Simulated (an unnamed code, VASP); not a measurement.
**One calculation of Sb, two programs**

File INCAR:

```
PREC     = Accurate       # precision mode
ENCUT    = 520            # plane-wave cutoff, eV
EDIFF    = 1E-6           # SCF threshold, eV
ISMEAR   = 1              # smearing method
SIGMA    = 0.2            # smearing width, eV
LREAL    = F              # projectors in reciprocal space
LASPH    = T              # aspherical terms in the spheres
NELM     = 80             # most SCF steps
ALGO     = Normal         # electronic algorithm
ISIF     = 2              # what is computed and relaxed
LWAVE    = F              # write WAVECAR
LCHARG   = F              # write CHGCAR
NBANDS   = 12             # bands
```

The input KPOINTS:

```
regular mesh
0
Gamma
  9 9 9
```

POSCAR

```
Sb
1.0
    2.1456002536      1.2387628840      3.6587425366
   -2.1456002536      1.2387628840      3.6587425366
    0.0000000000     -2.4775257680      3.6587425366
Sb
2
Direct
    0.2359371474      0.2359371474      0.2359371474
    0.7640628526      0.7640628526      0.7640628526
```

Input for the unnamed code:

```yaml
crystal:
  lattice:
    - [2.1456002536, 1.238762884, 3.6587425366]
    - [-2.1456002536, 1.238762884, 3.6587425366]
    - [0.0, -2.477525768, 3.6587425366]
  atoms:
    - { symbol: Sb, position: [0.2359371474, 0.2359371474, 0.2359371474] }
    - { symbol: Sb, position: [0.7640628526, 0.7640628526, 0.7640628526] }
hamiltonian:
  xc: lda
  pseudopotentials:
    kind: paw
    paw:
      Sb: "pseudopotentials/Sb.paw"
basis:
  ecutwfc: 420
  fft_grid_basis: typed
kpoints:
  mp_grid: { grid: [9, 9, 9], shift: [0, 0, 0] }
magnetization:
  spin_polarized: false
scf:
  occupations: { method: methfessel_paxton, width: 0.2 }
  lower_state_search: "off"
output:
  stress: true
```

Alike in both runs: task single point; functional LDA; k mesh 9 × 9 × 9; occupations methfessel-paxton of order 1, width 0.2 eV; no spin polarisation.

```csv
,VASP,unnamed code
version,VASP 6.6.1,unnamed code
potentials or method,"VASP PAW LDA potentials, release 64 (Sb), cutoff 520 eV","plane waves (420 eV) with PAW, scalar-relativistic"
valence electrons in the cell,10,30
```

The unnamed code gave:

* pressure (GPa): 0.0
* traceless stress, the component that is largest in VASP (GPa): -0.03

**Question.** What did VASP give for the same quantities?

**Answer.** Pressure (GPa): 0.3; traceless stress, the component that is largest in VASP (GPa): -0.08.

LDA's correlation is that of Perdew and Zunger in VASP and of Perdew and Wang (1992) in the unnamed code. VASP's potentials hold 10 valence electrons a cell and the unnamed code's 30, so a difference there can come from the potentials and not from the codes.

Spin-orbit coupling is off throughout.

Run times:

- unnamed code: 3.9 s of wall time on 2 threads of an Intel Xeon Platinum 8259CL (Skylake/Cascade Lake), started by `dft run input.yaml --threads 2 --pin off --max-ram 5120MiB --backend cpu --events-out ev --progress --plain --runs-dir out`.

Each run was timed once on a shared host, so it is rough. A time includes anything else that the run computed. The unnamed code was a development build. These times show the scale of the cost.
